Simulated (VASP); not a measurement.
# SrTiO3 (C2/m) in VASP: further runs, part 2 of 2

VASP 6.6.1. Earlier steps stand in the parts before.

## Step 4: Single point, PBEsol

This run uses another cell than the first one, of 10.72 Å³/atom.

The input, INCAR:

```
SYSTEM = SrTiO3
PREC = Accurate
ENCUT = 520
EDIFF = 1E-6
ISMEAR = 0
SIGMA = 0.05
LREAL = .FALSE.
LASPH = .TRUE.
NELM = 100
ALGO = Normal
ISIF = 2
LWAVE = .FALSE.
LCHARG = .FALSE.
GGA = PS
NBANDS = 51
```

The input, KPOINTS:

```
Automatic mesh
0
G
  8 8 8
  0 0 0
```

The input, POSCAR:

```
SrTiO3
1.0
   -2.7947218484      2.6385544530      3.7870593398
    2.6385544530     -2.7947218484      3.7870593398
    2.6849586908      2.6849586908     -3.8968224974
Sr Ti O
2 2 6
Direct
    0.7500000000      0.2500000000      0.5000000000
    0.2500000000      0.7500000000      0.5000000000
    0.0000000000      0.0000000000      0.0000000000
    0.5000000000      0.5000000000      0.0000000000
    0.2500000000      0.2500000000      0.0000000000
    0.7500000000      0.7500000000      0.0000000000
    0.7252818597      0.2252818597      0.9505637194
    0.2252818597      0.2747181403      0.5000000000
    0.2747181403      0.7747181403      0.0494362806
    0.7747181403      0.7252818597      0.5000000000
```

On the command line:

```bash
$ cat potpaw_PBE.64/Sr_sv/POTCAR potpaw_PBE.64/Ti_sv/POTCAR potpaw_PBE.64/O/POTCAR > POTCAR
$ mpirun -np 1 vasp_std > vasp.out
```

Wall time 19 min (1 thread of Intel Xeon Platinum 8259CL at 2.50GHz (Skylake/Cascade Lake), shared host); peak memory 0.72 GiB.

It converged, with:

```
Free energy            : -83.0824 eV
Pressure               : 22.5 GPa
Largest force          : 0.241 eV/Å
Band gap on the k mesh : 1.87 eV (least direct gap 1.89 eV)
```

Forces in eV/Å, atoms in the order of the input:
```
Sr   0.129  0.129  0.157
Sr  -0.129 -0.129 -0.157
Ti   0.000  0.000  0.000
Ti   0.000  0.000  0.000
O   -0.003  0.003  0.000
O    0.003 -0.003  0.000
O    0.022  0.022  0.168
O    0.120 -0.120  0.000
O   -0.022 -0.022 -0.168
O   -0.120  0.120  0.000
```

Stress tensor (GPa, compression positive):
```
22.46  7.54  5.75
 7.54 22.46  5.75
 5.75  5.75 22.62
```

Levels at points of the mesh, in eV from the valence-band top:
| k point | band 38 | band 39 | band 40 | band 41 | band 42 | band 43 |
| --- | --- | --- | --- | --- | --- | --- |
| (0.00, 0.00, 0.00) | -0.16 | -0.08 | -0.02 | 1.87 | 2.00 | 2.11 |
| (0.50, 0.00, 0.00) | -1.01 | -0.81 | -0.74 | 3.60 | 3.68 | 3.78 |
| (0.50, 0.50, 0.00) | -0.94 | -0.38 | -0.03 | 2.19 | 3.98 | 4.07 |
| (0.00, 0.00, 0.50) | -0.77 | -0.77 | -0.24 | 2.17 | 4.01 | 4.22 |
| (0.50, 0.00, 0.50) | -0.77 | -0.62 | -0.60 | 3.62 | 3.66 | 3.79 |
| (0.50, 0.50, 0.50) | -0.70 | -0.65 | -0.20 | 2.23 | 4.00 | 4.18 |

Caveat: the cell stands under pressure; the PAW data sets were made with another functional, which shifts forces and pressure a little. A k mesh can miss the band edges.

## Step 5: Single point, PBEsol

This run uses another cell than the first one, of 10.72 Å³/atom.

The input, INCAR:

```
  ALGO = Normal
  EDIFF = 1E-7
  ENCUT = 520
  GGA = PS
  ISIF = 2
  ISMEAR = 0
  LASPH = T
  LCHARG = F
  LREAL = F
  LWAVE = F
  NBANDS = 51
  NELM = 60
  PREC = Accurate
  SIGMA = 0.05
```

The input, KPOINTS:

```
k-points
0
Gamma
  8 8 8
```

POSCAR: that of step 4 with these lines changed.

```diff
@@ -2,5 +2,5 @@
 1.0
-   -2.7947218484      2.6385544530      3.7870593398
-    2.6385544530     -2.7947218484      3.7870593398
-    2.6849586908      2.6849586908     -3.8968224974
+   -2.5287912954      2.6849586908      3.7870593398
+    2.6849586908     -2.5287912954      3.7870593398
+    2.6385544530      2.6385544530     -3.6772961822
 Sr Ti O
```

Potentials or basis: VASP PAW PBE potentials, release 64 (Sr_sv, Ti_sv, O).

On the command line:

```bash
$ cat potpaw_PBE.64/Sr_sv/POTCAR potpaw_PBE.64/Ti_sv/POTCAR potpaw_PBE.64/O/POTCAR > POTCAR
$ mpirun -np 1 vasp_std > vasp.out
```

OUTCAR:

```text
EDIFF = 1E-7
   ENCUT = 520
   GGA = PS
   ISIF = 2
   ISMEAR = 0
   LASPH = T
   LREAL = F
   NELM = 60
   PREC = Accurate

 ion  position               nearest neighbor table
   1  0.750  0.250  0.500-   7 2.49   8 2.52  10 2.52   9 2.64   5 2.66   6 2.66   6 2.66   5 2.66
                             7 2.75   8 2.77  10 2.77   9 2.92   4 3.20   3 3.20   4 3.20   3 3.20
   2  0.250  0.750  0.500-   9 2.49   8 2.52  10 2.52   7 2.64   5 2.66   6 2.66   5 2.66   6 2.66
                             9 2.75   8 2.77  10 2.77   7 2.92   4 3.20   3 3.20   4 3.20   3 3.20
   3  0.000  0.000  0.000-   7 1.85   9 1.85   5 1.89   6 1.89   8 1.93  10 1.93   1 3.20   1 3.20
                             2 3.20   2 3.20   1 3.33   2 3.33   1 3.33   2 3.33
[... 1528 lines left out ...]
 VOLUME and BASIS-vectors are now :
 -----------------------------------------------------------------------------
  energy-cutoff  :      520.00
  volume of cell :      107.19
      direct lattice vectors                 reciprocal lattice vectors
    -2.528791295  2.684958691  3.787059340    -0.006467498  0.185333030  0.128340613
     2.684958691 -2.528791295  3.787059340     0.185333030 -0.006467498  0.128340613
     2.638554453  2.638554453 -3.677296182     0.184204467  0.184204467 -0.007596061

 POSITION                                       TOTAL-FORCE (eV/Angst)
 -----------------------------------------------------------------------------------
      0.09392      2.70080      1.94841        -0.111852     -0.111852     -0.084684
      2.70080      0.09392      1.94841         0.111852      0.111852      0.084684
      0.00000      0.00000      0.00000        -0.000000     -0.000000      0.000000
      0.07808      0.07808      3.78706        -0.000000     -0.000000      0.000000
      0.03904      0.03904      1.89353         0.018647     -0.018647      0.000000
      0.11713      0.11713      5.68059        -0.018647      0.018647      0.000000
      1.27890      3.88578      0.10434        -0.094502     -0.094502     -0.120824
      1.48719      1.22944      0.05488         0.003281     -0.003281      0.000000
      1.51582     -1.09105      3.79249         0.094502      0.094502      0.120824
      1.30753      1.56528      3.84194        -0.003281      0.003281      0.000000
 -----------------------------------------------------------------------------------
    total drift:                               -0.000000      0.000000      0.000000

  FREE ENERGIE OF THE ION-ELECTRON SYSTEM (eV)
  ---------------------------------------------------
  free  energy   TOTEN  =       -83.0948134227 eV

  energy  without entropy=      -83.0948134227  energy(sigma->0) =      -83.09481342
```

Run time: 18 min. Hardware: 1 thread of Intel Xeon Platinum 8259CL at 2.50GHz (Skylake/Cascade Lake), shared host; peak memory 0.73 GiB.

Results:

* Free energy: -83.0948 eV
* Pressure: 22.5 GPa
* Largest force: 0.180 eV/Å
* Band gap on the k mesh: 1.96 eV (least direct gap 1.98 eV)

Forces on the atoms (eV/Å):
```
Sr  -0.112 -0.112 -0.085
Sr   0.112  0.112  0.085
Ti   0.000  0.000  0.000
Ti   0.000  0.000  0.000
O    0.019 -0.019  0.000
O   -0.019  0.019  0.000
O   -0.095 -0.095 -0.121
O    0.003 -0.003  0.000
O    0.095  0.095  0.121
O   -0.003  0.003  0.000
```

Caveat: the cell stands under pressure; the PAW data sets were made with another functional, which shifts forces and pressure a little.

## Step 6: Summary

| cell | gap on the mesh (eV) | pressure (GPa) | largest force (eV/Å) |
| --- | --- | --- | --- |
| a = 5.451, b = 5.451, c = 5.496 Å, angles 121.1, 121.1, 90.8°, 10 atoms | 1.83 | 14.5 | 0.21 |
| a = 5.341, b = 5.341, c = 5.294 Å, angles 119.2, 119.2, 88.4°, 10 atoms | 1.92 | 14.5 | 0.16 |
| a = 5.396, b = 5.396, c = 5.441 Å, angles 121.1, 121.1, 90.8°, 10 atoms | 1.87 | 22.5 | 0.24 |
| a = 5.286, b = 5.286, c = 5.239 Å, angles 119.2, 119.2, 88.4°, 10 atoms | 1.96 | 22.5 | 0.18 |

Alike in all rows: task single point; level PBEsol; potentials or basis VASP PAW PBE potentials, release 64 (Sr_sv, Ti_sv, O); no spin polarisation; k mesh 8 × 8 × 8; cutoff (eV) 520; smearing gaussian 0.05 eV.

Caveats: the cell stands under pressure; the PAW data sets were made with another functional, which shifts forces and pressure a little.

Total energies depend on the potentials used, so only differences within one code and one set of settings carry meaning.
